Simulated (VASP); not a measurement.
# Ge (R-3m) in VASP: single point with PBEsol

Aim: the single point of Ge with PBEsol.

Everything below comes from runs of VASP 6.6.1. Logs are shortened: lines on timing, memory, paths and dates and some standing lists are left out, and cuts for length are marked.

## 1. The cell of the first run

The structure is trigonal, space group R-3m (No. 166). The conventional cell has a = 3.953 Å, b = 3.953 Å, c = 9.889 Å, α = 90.00°, β = 90.00°, γ = 120.00°. Ge (site symmetry 3m) has 4 Ge at 2.43 to 2.45 Å within 3.2 Å.

## 2. Single point, PBEsol

INCAR

```
PREC = Accurate
ENCUT = 500
EDIFF = 1E-6
ISMEAR = 0
SIGMA = 0.01
LREAL = False
LASPH = True
NELM = 120
ALGO = Normal
ISIF = 2
LWAVE = False
LCHARG = False
GGA = PS
NBANDS = 21
GGA_COMPAT = False
```

KPOINTS

```
regular mesh
0
Gamma
  12 12 12
```

POSCAR

```
Ge
1.0
    0.0395416424      2.8348390524      2.8348390524
    2.8348390524      0.0395416424      2.8348390524
    2.8348390524      2.8348390524      0.0395416424
Ge
2
Direct
    0.0009657556      0.0009657556      0.0009657556
    0.2490342444      0.2490342444      0.2490342444
```

Potentials or basis: VASP PAW PBE potentials, release 64 (Ge_d).

Launch:

```console
cat potpaw_PBE.64/Ge_d/POTCAR > POTCAR
mpirun -np 1 vasp_std > vasp.out
```

OUTCAR:

```text
PREC = Accurate
   ENCUT = 500
   EDIFF = 1E-6
   ISMEAR = 0
   LREAL = False
   LASPH = True
   NELM = 120
   ISIF = 2
   GGA = PS

 ion  position               nearest neighbor table
   1  0.001  0.001  0.001-   2 2.43   2 2.43   2 2.43   2 2.45
   2  0.249  0.249  0.249-   1 2.43   1 2.43   1 2.43   1 2.45

  LATTYP: Found a trigonal (rhomboedric) cell.
 ALAT       =     4.0092628309
 COS(alpha) =     0.5138984692

  Lattice vectors:

 A1 = (   0.0395416424,   2.8348390524,   2.8348390524)
 A2 = (   2.8348390524,   0.0395416424,   2.8348390524)
 A3 = (   2.8348390524,   2.8348390524,   0.0395416424)

Analysis of symmetry for initial positions (statically):
=====================================================================
 Subroutine PRICEL returns:
 Original cell was already a primitive cell.

 Routine SETGRP: Setting up the symmetry group for a
 trigonal (rhombohedral) supercell.

 Subroutine GETGRP returns: Found 12 space group operations
 (whereof  6 operations were pure point group operations)
 out of a pool of 12 trial point group operations.

The static configuration has the point symmetry C_3v.
 The point group associated with its full space group is D_3d.

Analysis of symmetry for dynamics (positions and initial velocities):
=====================================================================
 Subroutine PRICEL returns:
 Original cell was already a primitive cell.

 Routine SETGRP: Setting up the symmetry group for a
 trigonal (rhombohedral) supercell.

 Subroutine GETGRP returns: Found 12 space group operations
 (whereof  6 operations were pure point group operations)
 out of a pool of 12 trial point group operations.

The dynamic configuration has the point symmetry C_3v.
 The point group associated with its full space group is D_3d.

 Subroutine INISYM returns: Found 12 space group operations
 (whereof  6 operations are pure point group operations),
 and found     1 'primitive' translations

----------------------------------------------------------------------------------------

                                     Primitive cell

  volume of cell :      44.6101

  direct lattice vectors                    reciprocal lattice vectors
     0.039541642  2.834839052  2.834839052    -0.180110697  0.177632990  0.177632990
     2.834839052  0.039541642  2.834839052     0.177632990 -0.180110697  0.177632990
     2.834839052  2.834839052  0.039541642     0.177632990  0.177632990 -0.180110697

  length of vectors
     4.009262831  4.009262831  4.009262831     0.309106488  0.309106488  0.309106488

  position of ions in fractional coordinates (direct lattice)
     0.000965756  0.000965756  0.000965756
     0.249034244  0.249034244  0.249034244

  ion indices of the primitive-cell ions
   primitive index   ion index
                 1           1
                 2           2

----------------------------------------------------------------------------------------

 KPOINTS: regular mesh

Automatic generation of k-mesh.
 Grid dimensions read from file:
 generate k-points for:   12   12   12

 Generating k-lattice:

  Cartesian coordinates                     Fractional coordinates (reciprocal lattice)
    -0.015009225  0.014802749  0.014802749     0.083333333 -0.000000000 -0.000000000
     0.014802749 -0.015009225  0.014802749    -0.000000000  0.083333333 -0.000000000
     0.014802749  0.014802749 -0.015009225    -0.000000000 -0.000000000  0.083333333

  Length of vectors
     0.025758874  0.025758874  0.025758874

  Shift w.r.t. Gamma in fractional coordinates (k-lattice)
     0.000000000  0.000000000  0.000000000

 Subroutine IBZKPT returns following result:
 ===========================================

 Found    189 irreducible k-points:

 Following reciprocal coordinates:
            Coordinates               Weight
  0.000000  0.000000  0.000000      1.000000
  0.083333  0.000000  0.000000      6.000000
  0.166667  0.000000  0.000000      6.000000
  0.250000  0.000000 -0.000000      6.000000
  0.333333  0.000000  0.000000      6.000000
  0.416667  0.000000  0.000000      6.000000
[... 16 lines left out ...]
  0.500000  0.166667  0.000000     12.000000
 -0.416667  0.166667 -0.000000     12.000000
 [... further k-points ...]
   k-points           NKPTS =    189   k-points in BZ     NKDIM =    189   number of bands    NBANDS=     21
   number of dos      NEDOS =    301   number of ions     NIONS =      2
   total plane-waves  NPLWV =  27000
   dimension x,y,z NGX =    30 NGY =   30 NGZ =   30
   dimension x,y,z NGXF=    60 NGYF=   60 NGZF=   60
   ions per type =               2
   NGX,Y,Z   is equivalent  to a cutoff of  12.44, 12.44, 12.44 a.u.
   NGXF,Y,Z  is equivalent  to a cutoff of  24.88, 24.88, 24.88 a.u.
 SYSTEM =  unknown system
   PREC   = accura    normal or accurate (medium, high low for compatibility)
   ISTART =      0    job   : 0-new  1-cont  2-samecut
   ICHARG =      2    charge: 1-file 2-atom 10-const
   ISPIN  =      1    spin polarized calculation?
   LNONCOLLINEAR =      F non collinear calculations
   LSORBIT =      F    spin-orbit coupling
   LASPH  =      T    aspherical Exc in radial PAW
   ENCUT  =  500.0 eV  36.75 Ry    6.06 a.u.   7.31  7.31  7.31*2*pi/ulx,y,z
   NELM   =    120;   NELMIN=  2; NELMDL= -5     # of ELM steps
   EDIFF  = 0.1E-05   stopping-criterion for ELM
   LREAL  =      F    real-space projection
   EDIFFG = 0.1E-04   stopping-criterion for IOM
   NSW    =      0    number of steps for IOM
   IBRION =     -1    ionic relax: 0-MD 1-quasi-New 2-CG
   NFREE  =      0    steps in history (QN), initial steepest desc. (CG)
   ISIF   =      2    stress and relaxation
   ISYM   =      2    0-nonsym 1-usesym 2-fastsym
   POTIM  = 0.5000    time-step for ionic-motion
   TEBEG  =    0.0;   TEEND  =   0.0 temperature during run
   PSTRESS=    0.0 pullay stress
   NELECT =      28.0000    total number of electrons
   NUPDOWN=      -1.0000    fix difference up-down
   EMIN   =  10.00;   EMAX   =-10.00  energy-range for DOS
   EFERMI =   0.00;   METHOD = LEGACY
   ISMEAR =     0;   SIGMA  =   0.01  broadening in eV -4-tet -1-fermi 0-gaus
   EFERMI_NEDOS =   21; number of points for ismear=-14 and -15
   IALGO  =     38    algorithm
   IMIX   =      4    mixing-type and parameters
     AMIX     =   0.40;   BMIX     =  1.00
     AMIX_MAG =   1.60;   BMIX_MAG =  1.00
  volume/ion in A,a.u.               =      22.31       150.52
  Fermi-wavevector in a.u.,A,eV,Ry     =   1.401683  2.648797 26.731586  1.964716
  Thomas-Fermi vector in A             =   2.524520
   LORBIT       =      0    0 simple, 1 ext, 2 COOP (PROOUT), +10 PAW based schemes
   GGA     = PS    functional components
   LHFCALC =     F    Hartree Fock is set to
   AEXX    =    0.0000 exact exchange contribution
   IVDW    =     0    specifies the selected vdW correction
   LEPSILON=     F    determine dielectric tensor
   LRPA    =     F    only Hartree local field effects (RPA)
 non-spin polarized calculation
 Gauss-broadening in eV      SIGMA  =   0.01
  energy-cutoff  :      500.00
  volume of cell :       44.61
 maximum number of plane-waves:      1151
 NGX is ok and might be reduce to    30

 number of electron      28.0000020 magnetization

 Free energy of the ion-electron system (eV)
  ---------------------------------------------------
  ext. energy  EPLUGINS =         0.00000000
  ---------------------------------------------------
  free energy    TOTEN  =        -9.86275611 eV

  energy without entropy =       -9.86275201  energy(sigma->0) =       -9.86275406

 E-fermi :   5.0860     XC(G=0): -10.1999

 val. band max:        5.0750240723   @ k =   0.0000   0.0000   0.0000
 cond. band min:       5.0983392572   @ k =   0.5000   0.0000  -0.0000
 fundamental gap:      0.0233151850
 Fermi energy:         5.0859839222

 k-point     1 :       0.0000    0.0000    0.0000
  band No.  band energies     occupation
      1     -19.7824      2.00000
      2     -19.7824      2.00000
      3     -19.7665      2.00000
      4     -19.7392      2.00000
      5     -19.7392      2.00000
      6     -19.5318      2.00000
[... 13 lines left out ...]
     20      14.5316      0.00000
     21      14.5316      0.00000

 k-point     2 :       0.0833    0.0000    0.0000
  band No.  band energies     occupation
      1     -19.7862      2.00000
      2     -19.7819      2.00000
      3     -19.7713      2.00000
      4     -19.7334      2.00000
      5     -19.7322      2.00000
      6     -19.5354      2.00000
[... 13 lines left out ...]
     20      13.8696      0.00000
     21      13.9372      0.00000

 k-point     3 :       0.1667    0.0000    0.0000
  band No.  band energies     occupation
      1     -19.7931      2.00000
      2     -19.7847      2.00000
      3     -19.7737      2.00000
      4     -19.7210      2.00000
      5     -19.7198      2.00000
      6     -19.5425      2.00000
[... 13 lines left out ...]
     20      13.2450      0.00000
     21      13.3897      0.00000

 k-point     4 :       0.2500    0.0000   -0.0000
  band No.  band energies     occupation
      1     -19.7987      2.00000
      2     -19.7907      2.00000
      3     -19.7693      2.00000
      4     -19.7089      2.00000
      5     -19.7082      2.00000
      6     -19.5485      2.00000
[... 13 lines left out ...]
     20      13.1901      0.00000
     21      13.4231      0.00000

 k-point     5 :       0.3333    0.0000    0.0000
  band No.  band energies     occupation
      1     -19.8020      2.00000
      2     -19.7946      2.00000
      3     -19.7640      2.00000
      4     -19.7019      2.00000
      5     -19.6982      2.00000
      6     -19.5535      2.00000
[... 13 lines left out ...]
     20      13.8461      0.00000
     21      14.1410      0.00000

 k-point     6 :       0.4167    0.0000    0.0000
  band No.  band energies     occupation
      1     -19.8034      2.00000
      2     -19.7965      2.00000
      3     -19.7599      2.00000
      4     -19.6989      2.00000
      5     -19.6925      2.00000
      6     -19.5579      2.00000
[... 13 lines left out ...]
     20      15.0628      0.00000
     21      15.3783      0.00000

 k-point     7 :       0.5000    0.0000   -0.0000
  band No.  band energies     occupation
      1     -19.8038      2.00000
      2     -19.7970      2.00000
      3     -19.7583      2.00000
      4     -19.6981      2.00000
      5     -19.6907      2.00000
      6     -19.5592      2.00000
[... 13 lines left out ...]
     20      16.1602      0.00000
     21      16.1974      0.00000
[... 291 lines left out ...]
      1     -19.8011      2.00000
      2     -19.7891      2.00000
      3     -19.7783      2.00000
      4     -19.7127      2.00000
      5     -19.6847      2.00000
      6     -19.5886      2.00000
[... 13 lines left out ...]
     20      14.2519      0.00000
     21      14.9671      0.00000

 k-point    21 :       0.3333    0.1667    0.0000
  band No.  band energies     occupation
      1     -19.8104      2.00000
      2     -19.7940      2.00000
      3     -19.7667      2.00000
      4     -19.7014      2.00000
      5     -19.6723      2.00000
      6     -19.5995      2.00000
[... 13 lines left out ...]
     20      14.6911      0.00000
     21      15.2755      0.00000

 k-point    22 :       0.4167    0.1667    0.0000
  band No.  band energies     occupation
      1     -19.8171      2.00000
      2     -19.7987      2.00000
      3     -19.7529      2.00000
      4     -19.6910      2.00000
      5     -19.6664      2.00000
      6     -19.6022      2.00000
[... 13 lines left out ...]
     20      15.1596      0.00000
     21      16.2050      0.00000

 k-point    23 :       0.5000    0.1667    0.0000
  band No.  band energies     occupation
      1     -19.8205      2.00000
      2     -19.8025      2.00000
      3     -19.7414      2.00000
      4     -19.6821      2.00000
      5     -19.6689      2.00000
      6     -19.5953      2.00000
[... 13 lines left out ...]
     20      15.8355      0.00000
     21      16.3702      0.00000

 k-point    24 :      -0.4167    0.1667   -0.0000
  band No.  band energies     occupation
      1     -19.8200      2.00000
      2     -19.8051      2.00000
      3     -19.7356      2.00000
      4     -19.6799      2.00000
      5     -19.6737      2.00000
      6     -19.5811      2.00000
[... 13 lines left out ...]
     20      14.6372      0.00000
     21      15.3655      0.00000

 [... further k-points ...]
[... 5 lines left out ...]
  --------------------------------------------------------------------------------------
  -------------------------------------------------------------------------------------
  Total        0.3546432      0.3546432      0.3546432     -0.2461990     -0.2461990     -0.2461990
  in kB       12.7370655     12.7370655     12.7370655     -8.8422753     -8.8422753     -8.8422753
  external PRESSURE =      12.7370655 kB  Pullay stress =       0.0000000 kB

 VOLUME and BASIS-vectors are now :
 -----------------------------------------------------------------------------
  energy-cutoff  :      500.00
  volume of cell :       44.61
      direct lattice vectors                 reciprocal lattice vectors
     0.039541642  2.834839052  2.834839052    -0.180110697  0.177632990  0.177632990
     2.834839052  0.039541642  2.834839052     0.177632990 -0.180110697  0.177632990
     2.834839052  2.834839052  0.039541642     0.177632990  0.177632990 -0.180110697

 POSITION                                       TOTAL-FORCE (eV/Angst)
 -----------------------------------------------------------------------------------
      0.00551      0.00551      0.00551        -0.005442     -0.005442     -0.005442
      1.42179      1.42179      1.42179         0.005442      0.005442      0.005442
 -----------------------------------------------------------------------------------
    total drift:                                0.000000      0.000000      0.000000

  FREE ENERGIE OF THE ION-ELECTRON SYSTEM (eV)
  ---------------------------------------------------
  free  energy   TOTEN  =        -9.8627561079 eV

  energy  without entropy=       -9.8627520068  energy(sigma->0) =       -9.86275406
```

Wall time 2.9 min (1 thread of Intel Xeon 8481C, shared host); peak memory 0.26 GiB.

Results:

```yaml
Free_energy: -9.8628 eV
Pressure: 1.3 GPa
Largest_force: 0.009 eV/Å
Band_gap_on_the_k_mesh: 0.02 eV (least direct gap 0.04 eV)
```

Forces on the atoms (eV/Å):
```
Ge  -0.005 -0.005 -0.005
Ge   0.005  0.005  0.005
```

Caveat: the PAW data sets were made with another functional, which shifts forces and pressure a little.
